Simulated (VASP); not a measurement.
ZrS2, 3 atoms in the cell. The cell holds a slab with vacuum, 3 atoms: a = 3.719 Å, b = 3.719 Å, c = 32.000 Å, α = 90.00°, β = 90.00°, γ = 120.00°. 

| Quantity | Value |
| --- | --- |
| Program | VASP 6.6.1 |
| Task | single point |
| Functional | PBE |
| Dispersion | D3(BJ) |
| Potentials or basis | VASP PAW PBE potentials, release 64 (Zr_sv, S) |
| Cutoff | 400 eV |
| k mesh | 9 × 9 × 1 |
| Occupations | gaussian, width 0.02 eV |
| Spin | no spin polarisation |
| Dipole correction | yes |
| Further INCAR settings | ALGO = Normal; EDIFF = 1e-06; NBANDS = 19; NELMDL = -8 |

Potentials or basis: VASP PAW PBE potentials, release 64 (Zr_sv, S).

Command:

```bash
$ cat potpaw_PBE.64/Zr_sv/POTCAR potpaw_PBE.64/S/POTCAR > POTCAR
$ mpirun -np 1 vasp_std > vasp.out
```

Hardware: 1 thread of Intel Xeon 8481C, with other jobs on the host.

**Question.** Estimate the wall time of this run.

**Answer.** Run time: 63 s on 1 thread of Intel Xeon 8481C, with other jobs on the host, peak memory 0.37 GiB. Counts: scf iterations 25, k points 12.
